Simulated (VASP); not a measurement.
# InO in VASP: further runs

InO is run at these levels: LDA, PBE; tasks: single point.

Program: VASP 6.6.1. These are calculated values, not measurements. Logs are shortened: lines on timing, memory, paths and dates and some standing lists are left out, and cuts for length are marked.

## 1. The cell of the first run

The cell holds a slab with vacuum, 4 atoms: a = 3.407 Å, b = 3.407 Å, c = 15.663 Å, α = 90.00°, β = 90.00°, γ = 120.00°.

## 2. Single point, LDA

INCAR reads:

```
PREC = Accurate
ENCUT = 600
EDIFF = 1E-6
ISMEAR = -1
SIGMA = 0.05
LREAL = False
LASPH = True
NELM = 120
ALGO = Normal
ISIF = 2
LWAVE = False
LCHARG = False
GGA = CA
NBANDS = 27
GGA_COMPAT = False
```

KPOINTS reads:

```
regular mesh
0
Gamma
  9 9 2
```

POSCAR reads:

```
InO
1.0
    3.4069376227      0.0000000000      0.0000000000
   -1.7034688114      2.9504945304      0.0000000000
    0.0000000000      0.0000000000     15.6625182901
In O
2 2
Direct
    0.6666666667      0.3333333333      0.4099790000
    0.6666666667      0.3333333333      0.5900210000
    0.0000000000      0.0000000000      0.3601330000
    0.0000000000      0.0000000000      0.6398670000
```

Potentials or basis: VASP PAW LDA potentials, release 64 (In_d, O).

The run is started by

```sh
$ cat potpaw_LDA.64/In_d/POTCAR potpaw_LDA.64/O/POTCAR > POTCAR
$ mpirun -np 1 vasp_std > vasp.out
```

OUTCAR:

```text
PREC = Accurate
   ENCUT = 600
   EDIFF = 1E-6
   ISMEAR = -1
   LREAL = False
   LASPH = True
   NELM = 120
   ISIF = 2
   GGA = CA

 ion  position               nearest neighbor table
   1  0.667  0.333  0.410-   3 2.12   3 2.12   3 2.12   2 2.82
   2  0.667  0.333  0.590-   4 2.12   4 2.12   4 2.12   1 2.82
   3  0.000  0.000  0.360-   1 2.12   1 2.12   1 2.12
   4  0.000  0.000  0.640-   2 2.12   2 2.12   2 2.12

  LATTYP: Found a hexagonal cell.
 ALAT       =     3.4069376227
 C/A-ratio  =     4.5972424578

  Lattice vectors:

 A1 = (   3.4069376227,   0.0000000000,   0.0000000000)
 A2 = (  -1.7034688114,   2.9504945304,   0.0000000000)
 A3 = (   0.0000000000,   0.0000000000,  15.6625182901)

Analysis of symmetry for initial positions (statically):
=====================================================================
 Subroutine PRICEL returns:
 Original cell was already a primitive cell.

 Routine SETGRP: Setting up the symmetry group for a
 hexagonal supercell.

 Subroutine GETGRP returns: Found 12 space group operations
 (whereof 12 operations were pure point group operations)
 out of a pool of 24 trial point group operations.

The static configuration has the point symmetry D_3h.

Analysis of symmetry for dynamics (positions and initial velocities):
=====================================================================
 Subroutine PRICEL returns:
 Original cell was already a primitive cell.

 Routine SETGRP: Setting up the symmetry group for a
 hexagonal supercell.

 Subroutine GETGRP returns: Found 12 space group operations
 (whereof 12 operations were pure point group operations)
 out of a pool of 24 trial point group operations.

The dynamic configuration has the point symmetry D_3h.

 Subroutine INISYM returns: Found 12 space group operations
 (whereof 12 operations are pure point group operations),
 and found     1 'primitive' translations

----------------------------------------------------------------------------------------

                                     Primitive cell

  volume of cell :     157.4420

  direct lattice vectors                    reciprocal lattice vectors
     3.406937623  0.000000000  0.000000000     0.293518729  0.169463117  0.000000000
    -1.703468811  2.950494530  0.000000000     0.000000000  0.338926234  0.000000000
     0.000000000  0.000000000 15.662518290     0.000000000  0.000000000  0.063846693

  length of vectors
     3.406937623  3.406937623 15.662518290     0.338926234  0.338926234  0.063846693

  position of ions in fractional coordinates (direct lattice)
     0.666666667  0.333333333  0.409979000
     0.666666667  0.333333333  0.590021000
     0.000000000  0.000000000  0.360133000
     0.000000000  0.000000000  0.639867000

  ion indices of the primitive-cell ions
   primitive index   ion index
                 1           1
                 2           2
                 3           3
                 4           4

----------------------------------------------------------------------------------------

 KPOINTS: regular mesh

Automatic generation of k-mesh.
 Grid dimensions read from file:
 generate k-points for:    9    9    2

 Generating k-lattice:

  Cartesian coordinates                     Fractional coordinates (reciprocal lattice)
     0.032613192  0.018829235  0.000000000     0.111111111  0.000000000  0.000000000
     0.000000000  0.037658470  0.000000000     0.000000000  0.111111111  0.000000000
     0.000000000  0.000000000  0.031923347     0.000000000  0.000000000  0.500000000

  Length of vectors
     0.037658470  0.037658470  0.031923347

  Shift w.r.t. Gamma in fractional coordinates (k-lattice)
     0.000000000  0.000000000  0.000000000

 Subroutine IBZKPT returns following result:
 ===========================================

 Found     24 irreducible k-points:

 Following reciprocal coordinates:
            Coordinates               Weight
  0.000000  0.000000  0.000000      1.000000
  0.111111 -0.000000  0.000000      6.000000
  0.222222 -0.000000  0.000000      6.000000
  0.333333  0.000000  0.000000      6.000000
  0.444444 -0.000000  0.000000      6.000000
  0.111111  0.111111  0.000000      6.000000
[... 16 lines left out ...]
  0.333333  0.222222  0.500000     12.000000
  0.333333  0.333333  0.500000      2.000000
   k-points           NKPTS =     24   k-points in BZ     NKDIM =     24   number of bands    NBANDS=     27
   number of dos      NEDOS =    301   number of ions     NIONS =      4
   total plane-waves  NPLWV =  98784
   dimension x,y,z NGX =    28 NGY =   28 NGZ =  126
   dimension x,y,z NGXF=    56 NGYF=   56 NGZF=  252
   ions per type =               2   2
   NGX,Y,Z   is equivalent  to a cutoff of  13.66, 13.66, 13.37 a.u.
   NGXF,Y,Z  is equivalent  to a cutoff of  27.33, 27.33, 26.75 a.u.
 SYSTEM =  unknown system
   PREC   = accura    normal or accurate (medium, high low for compatibility)
   ISTART =      0    job   : 0-new  1-cont  2-samecut
   ICHARG =      2    charge: 1-file 2-atom 10-const
   ISPIN  =      1    spin polarized calculation?
   LNONCOLLINEAR =      F non collinear calculations
   LSORBIT =      F    spin-orbit coupling
   LASPH  =      T    aspherical Exc in radial PAW
   ENCUT  =  600.0 eV  44.10 Ry    6.64 a.u.   6.80  6.80 31.28*2*pi/ulx,y,z
   NELM   =    120;   NELMIN=  2; NELMDL= -5     # of ELM steps
   EDIFF  = 0.1E-05   stopping-criterion for ELM
   LREAL  =      F    real-space projection
   EDIFFG = 0.1E-04   stopping-criterion for IOM
   NSW    =      0    number of steps for IOM
   IBRION =     -1    ionic relax: 0-MD 1-quasi-New 2-CG
   NFREE  =      0    steps in history (QN), initial steepest desc. (CG)
   ISIF   =      2    stress and relaxation
   ISYM   =      2    0-nonsym 1-usesym 2-fastsym
   POTIM  = 0.5000    time-step for ionic-motion
   TEBEG  =    0.0;   TEEND  =   0.0 temperature during run
   PSTRESS=    0.0 pullay stress
   NELECT =      38.0000    total number of electrons
   NUPDOWN=      -1.0000    fix difference up-down
   EMIN   =  10.00;   EMAX   =-10.00  energy-range for DOS
   EFERMI =   0.00;   METHOD = LEGACY
   ISMEAR =    -1;   SIGMA  =   0.05  broadening in eV -4-tet -1-fermi 0-gaus
   EFERMI_NEDOS =   21; number of points for ismear=-14 and -15
   IALGO  =     38    algorithm
   IMIX   =      4    mixing-type and parameters
     AMIX     =   0.40;   BMIX     =  1.00
     AMIX_MAG =   1.60;   BMIX_MAG =  1.00
  volume/ion in A,a.u.               =      39.36       265.62
  Fermi-wavevector in a.u.,A,eV,Ry     =   1.019285  1.926170 14.135676  1.038943
  Thomas-Fermi vector in A             =   2.152791
   LORBIT       =      0    0 simple, 1 ext, 2 COOP (PROOUT), +10 PAW based schemes
   GGA     = CA    functional components
   LHFCALC =     F    Hartree Fock is set to
   AEXX    =    0.0000 exact exchange contribution
   IVDW    =     0    specifies the selected vdW correction
   LEPSILON=     F    determine dielectric tensor
   LRPA    =     F    only Hartree local field effects (RPA)
 non-spin polarized calculation
  energy-cutoff  :      600.00
  volume of cell :      157.44
 maximum number of plane-waves:      5307
 NGX is ok and might be reduce to    28
   NGX = 13   NGY = 13   NGZ = 63

 number of electron      37.9999991 magnetization

 Free energy of the ion-electron system (eV)
  ---------------------------------------------------
  ext. energy  EPLUGINS =         0.00000000
  ---------------------------------------------------
  free energy    TOTEN  =       -22.18600583 eV

  energy without entropy =      -22.18504704  energy(sigma->0) =      -22.18552644

 E-fermi :  -1.5464     XC(G=0):  -5.1700

 val. band max:       -1.7530704929   @ k =   0.3333   0.3333   0.5000
 cond. band min:      -1.4225661563   @ k =   0.0000   0.0000   0.5000
 fundamental gap:      0.3305043366
 Fermi energy:        -1.5464046345

 k-point     1 :       0.0000    0.0000    0.0000
  band No.  band energies     occupation
      1     -19.3929      2.00000
      2     -19.3678      2.00000
      3     -15.2795      2.00000
      4     -15.2795      2.00000
      5     -15.2305      2.00000
      6     -15.2305      2.00000
[... 19 lines left out ...]
     26       7.7305      0.00000
     27       7.7305      0.00000

 k-point     2 :       0.1111   -0.0000    0.0000
  band No.  band energies     occupation
      1     -19.3713      2.00000
      2     -19.3488      2.00000
      3     -15.3081      2.00000
      4     -15.2455      2.00000
      5     -15.1932      2.00000
      6     -15.1917      2.00000
[... 19 lines left out ...]
     26       6.8968      0.00000
     27       7.5353      0.00000

 k-point     3 :       0.2222   -0.0000    0.0000
  band No.  band energies     occupation
      1     -19.3239      2.00000
      2     -19.3066      2.00000
      3     -15.3020      2.00000
      4     -15.1723      2.00000
      5     -15.1001      2.00000
      6     -15.0839      2.00000
[... 19 lines left out ...]
     26       7.1529      0.00000
     27       7.4151      0.00000

 k-point     4 :       0.3333    0.0000    0.0000
  band No.  band energies     occupation
      1     -19.2828      2.00000
      2     -19.2695      2.00000
      3     -15.2736      2.00000
      4     -15.1281      2.00000
      5     -15.0887      2.00000
      6     -15.0146      2.00000
[... 19 lines left out ...]
     26       6.8310      0.00000
     27       7.8425      0.00000

 k-point     5 :       0.4444   -0.0000    0.0000
  band No.  band energies     occupation
      1     -19.2631      2.00000
      2     -19.2512      2.00000
      3     -15.2653      2.00000
      4     -15.1204      2.00000
      5     -15.0970      2.00000
      6     -15.0182      2.00000
[... 19 lines left out ...]
     26       7.1555      0.00000
     27       8.0660      0.00000

 k-point     6 :       0.1111    0.1111    0.0000
  band No.  band energies     occupation
      1     -19.3370      2.00000
      2     -19.3184      2.00000
      3     -15.3107      2.00000
      4     -15.1923      2.00000
      5     -15.1476      2.00000
      6     -15.0960      2.00000
[... 444 lines left out ...]
      1     -19.2571      2.00000
      2     -19.2459      2.00000
      3     -15.2483      2.00000
      4     -15.1559      2.00000
      5     -15.0834      2.00000
      6     -14.9974      2.00000
[... 19 lines left out ...]
     26       7.4599      0.00000
     27       8.6335      0.00000

 k-point    22 :       0.2222    0.2222    0.5000
  band No.  band energies     occupation
      1     -19.2663      2.00000
      2     -19.2547      2.00000
      3     -15.2485      2.00000
      4     -15.1717      2.00000
      5     -15.0735      2.00000
      6     -15.0210      2.00000
[... 19 lines left out ...]
     26       7.5880      0.00000
     27       7.7934      0.00000

 k-point    23 :       0.3333    0.2222    0.5000
  band No.  band energies     occupation
      1     -19.2515      2.00000
      2     -19.2412      2.00000
      3     -15.2194      2.00000
      4     -15.1935      2.00000
      5     -15.0719      2.00000
      6     -14.9954      2.00000
[... 19 lines left out ...]
     26       7.8510      0.00000
     27       8.1369      0.00000

 k-point    24 :       0.3333    0.3333    0.5000
  band No.  band energies     occupation
      1     -19.2460      2.00000
      2     -19.2363      2.00000
      3     -15.2151      2.00000
      4     -15.1960      2.00000
      5     -15.0598      2.00000
      6     -14.9993      2.00000
[... 19 lines left out ...]
     26       7.4407      0.00000
     27       8.0539      0.00000

------------------------ aborting loop because EDIFF is reached ----------------------------------------

  FORCE on cell =-STRESS in cart. coord.  units (eV):
  Direction    XX          YY          ZZ          XY          YZ          ZX
  --------------------------------------------------------------------------------------
  -------------------------------------------------------------------------------------
  Total       -1.6388126     -1.6388126     -0.9974184      0.0000000     -0.0000000      0.0000000
  in kB      -16.6770525    -16.6770525    -10.1500314      0.0000000     -0.0000000      0.0000000
  external PRESSURE =     -14.5013788 kB  Pullay stress =       0.0000000 kB

 VOLUME and BASIS-vectors are now :
 -----------------------------------------------------------------------------
  energy-cutoff  :      600.00
  volume of cell :      157.44
      direct lattice vectors                 reciprocal lattice vectors
     3.406937623  0.000000000  0.000000000     0.293518729  0.169463117  0.000000000
    -1.703468811  2.950494530  0.000000000     0.000000000  0.338926234  0.000000000
     0.000000000  0.000000000 15.662518290     0.000000000  0.000000000  0.063846693

 POSITION                                       TOTAL-FORCE (eV/Angst)
 -----------------------------------------------------------------------------------
      1.70347      0.98350      6.42130         0.000000      0.000000     -0.013886
      1.70347      0.98350      9.24121         0.000000     -0.000000      0.013886
      0.00000      0.00000      5.64059        -0.000000     -0.000000      0.216539
      0.00000      0.00000     10.02193        -0.000000      0.000000     -0.216539
 -----------------------------------------------------------------------------------
    total drift:                                0.000000     -0.000000      0.000000

  FREE ENERGIE OF THE ION-ELECTRON SYSTEM (eV)
  ---------------------------------------------------
  free  energy   TOTEN  =       -22.1860058344 eV

  energy  without entropy=      -22.1850470423  energy(sigma->0) =      -22.18552644
```

It took 2.6 min on 1 thread of Intel Xeon Platinum 8488C (Sapphire Rapids), shared host; peak memory 0.3 GiB.

What came out:

```
Free energy            : -22.1860 eV
Largest force          : 0.217 eV/Å
Band gap on the k mesh : 0.33 eV (least direct gap 1.13 eV)
```

Forces in eV/Å, atoms in the order of the input:
```
In   0.000  0.000 -0.014
In   0.000  0.000  0.014
O    0.000  0.000  0.217
O    0.000  0.000 -0.217
```

Caveat: spin-orbit coupling is left out, which moves the levels of the heavy elements.

## 3. Single point, LDA

This run uses another cell than the first one.

INCAR reads:

```
ALGO = Normal
EDIFF = 1E-6
ENCUT = 600
GGA_COMPAT = F
ISIF = 2
ISMEAR = -1
LASPH = T
LCHARG = F
LREAL = F
LWAVE = F
NBANDS = 27
NELM = 120
PREC = Accurate
SIGMA = 0.05
```

KPOINTS reads:

```
k-points
0
Gamma
  9 9 2
```

POSCAR reads:

```
InO
1.0
    3.4304344868      0.0000000000      0.0000000000
   -1.7152172434      2.9708434116      0.0000000000
    0.0000000000      0.0000000000     15.7705390711
In O
2 2
Direct
    0.6666666667      0.3333333333      0.4099790000
    0.6666666667      0.3333333333      0.5900210000
    0.0000000000      0.0000000000      0.3601330000
    0.0000000000      0.0000000000      0.6398670000
```

Potentials or basis: VASP PAW LDA potentials, release 64 (In_d, O).

The run is started by

```sh
$ cat potpaw_LDA.64/In_d/POTCAR potpaw_LDA.64/O/POTCAR > POTCAR
$ mpirun -np 1 vasp_std > vasp.out
```

OUTCAR:

```text
EDIFF = 1E-6
   ENCUT = 600
   ISIF = 2
   ISMEAR = -1
   LASPH = T
   LREAL = F
   NELM = 120
   PREC = Accurate

 ion  position               nearest neighbor table
   1  0.667  0.333  0.410-   3 2.13   3 2.13   3 2.13   2 2.84
   2  0.667  0.333  0.590-   4 2.13   4 2.13   4 2.13   1 2.84
   3  0.000  0.000  0.360-   1 2.13   1 2.13   1 2.13
   4  0.000  0.000  0.640-   2 2.13   2 2.13   2 2.13

  LATTYP: Found a hexagonal cell.
 ALAT       =     3.4304344868
 C/A-ratio  =     4.5972424577

  Lattice vectors:

 A1 = (   3.4304344868,   0.0000000000,   0.0000000000)
 A2 = (  -1.7152172434,   2.9708434116,   0.0000000000)
 A3 = (   0.0000000000,   0.0000000000,  15.7705390711)

Analysis of symmetry for initial positions (statically):
=====================================================================
 Subroutine PRICEL returns:
 Original cell was already a primitive cell.

 Routine SETGRP: Setting up the symmetry group for a
[... 166 lines left out ...]
  ---------------------------------------------------
  free energy    TOTEN  =       -22.14967214 eV

  energy without entropy =      -22.14845994  energy(sigma->0) =      -22.14906604

 E-fermi :  -1.6840     XC(G=0):  -5.1142

 val. band max:       -1.8839042507   @ k =   0.3333   0.3333   0.5000
 cond. band min:      -1.5751003745   @ k =   0.0000   0.0000   0.5000
 fundamental gap:      0.3088038762
 Fermi energy:        -1.6840003962

 k-point     1 :       0.0000    0.0000    0.0000
  band No.  band energies     occupation
      1     -19.3853      2.00000
      2     -19.3620      2.00000
      3     -15.3695      2.00000
      4     -15.3695      2.00000
      5     -15.3230      2.00000
      6     -15.3230      2.00000
[... 709 lines left out ...]
     26       7.1619      0.00000
     27       7.8991      0.00000

------------------------ aborting loop because EDIFF is reached ----------------------------------------

  FORCE on cell =-STRESS in cart. coord.  units (eV):
  Direction    XX          YY          ZZ          XY          YZ          ZX
  --------------------------------------------------------------------------------------
  -------------------------------------------------------------------------------------
  Total       -2.6420428     -2.6420428     -1.5116462      0.0000000     -0.0000000      0.0000000
  in kB      -26.3375271    -26.3375271    -15.0690305      0.0000000     -0.0000000      0.0000000
  external PRESSURE =     -22.5813616 kB  Pullay stress =       0.0000000 kB

 VOLUME and BASIS-vectors are now :
 -----------------------------------------------------------------------------
  energy-cutoff  :      600.00
  volume of cell :      160.72
      direct lattice vectors                 reciprocal lattice vectors
     3.430434487  0.000000000  0.000000000     0.291508263  0.168302374  0.000000000
    -1.715217243  2.970843412  0.000000000     0.000000000  0.336604749  0.000000000
     0.000000000  0.000000000 15.770539071     0.000000000  0.000000000  0.063409373

 POSITION                                       TOTAL-FORCE (eV/Angst)
 -----------------------------------------------------------------------------------
      1.71522      0.99028      6.46559        -0.000000      0.000000     -0.098938
      1.71522      0.99028      9.30495        -0.000000      0.000000      0.098938
      0.00000      0.00000      5.67949         0.000000     -0.000000      0.386981
      0.00000      0.00000     10.09105         0.000000     -0.000000     -0.386981
 -----------------------------------------------------------------------------------
    total drift:                                0.000000     -0.000000      0.000000

  FREE ENERGIE OF THE ION-ELECTRON SYSTEM (eV)
  ---------------------------------------------------
  free  energy   TOTEN  =       -22.1496721425 eV

  energy  without entropy=      -22.1484599402  energy(sigma->0) =      -22.14906604
```

Run time: 2.8 min. Hardware: 1 thread of Intel Xeon Platinum 8488C (Sapphire Rapids), shared host; peak memory 0.3 GiB.

Results:

* Free energy: -22.1497 eV
* Largest force: 0.387 eV/Å
* Band gap on the k mesh: 0.31 eV (least direct gap 1.07 eV)

Forces on the atoms (eV/Å):
```
In   0.000  0.000 -0.099
In   0.000  0.000  0.099
O    0.000  0.000  0.387
O    0.000  0.000 -0.387
```

Levels at points of the mesh, in eV from the valence-band top:
```
           k point  band 15  band 16  band 17  band 18  band 19  band 20  band 21  band 22  band 23  band 24
(0.00, 0.00, 0.00)    -1.74    -1.74    -1.71    -1.71    -0.76     0.31     3.24     6.41     6.53     8.22
(0.00, 0.00, 0.50)    -1.74    -1.74    -1.71    -1.71    -0.76     0.31     3.24     6.22     6.97     7.49
```

Caveat: spin-orbit coupling is left out, which moves the levels of the heavy elements.

(Continued in part 2 of 2.)
